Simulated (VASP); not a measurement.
Write the native input for VASP 6.6.1 that does the following.

```yaml
Task: single point
Functional: PBE
Dispersion: D3(BJ)
Potentials_or_basis: VASP PAW PBE potentials, release 64 (Al, N)
Cutoff: 520 eV
k_mesh: 9 × 9 × 1
Occupations: gaussian, width 0.02 eV
Spin: no spin polarisation
Dipole_correction: yes
Further_INCAR_settings: ALGO = Normal; EDIFF = 1e-06; NBANDS = 11; NELMDL = -8
```

The structure of AlN lies in POSCAR:

```
AlN
1.0
    3.2270000000      0.0000000000      0.0000000000
   -1.6135000000      2.7946639780      0.0000000000
    0.0000000000      0.0000000000     28.0000000000
Al N
1 1
Direct
    0.3333333333      0.6666666667      0.5051071429
    0.6666666667      0.3333333333      0.4948928571
```

These files were run (other wordings do the same):

INCAR

```
ALGO = Normal
DIPOL = 0.5 0.5 0.500
EDIFF = 1E-6
ENCUT = 520
GGA = PE
GGA_COMPAT = False
IDIPOL = 3
ISIF = 2
ISMEAR = 0
IVDW = 12
LASPH = True
LCHARG = False
LDIPOL = True
LREAL = False
LWAVE = False
NBANDS = 11
NELM = 120
NELMDL = -8
PREC = Accurate
SIGMA = 0.02
```

KPOINTS

```
k-points
0
Gamma
  9 9 1
```

Potentials or basis: VASP PAW PBE potentials, release 64 (Al, N).

The run is started by

```bash
$ cat potpaw_PBE.64/Al/POTCAR potpaw_PBE.64/N/POTCAR > POTCAR
$ mpirun -np 1 vasp_std > vasp.out
```

It gave:

- Largest force: 1.772 eV/Å
- Band gap on the k mesh: 2.20 eV (least direct gap 2.82 eV)
- Dispersion energy per atom: -0.086 eV

Run time: 44 s on 1 thread of Intel Xeon 8481C, with other jobs on the host, peak memory 0.35 GiB.
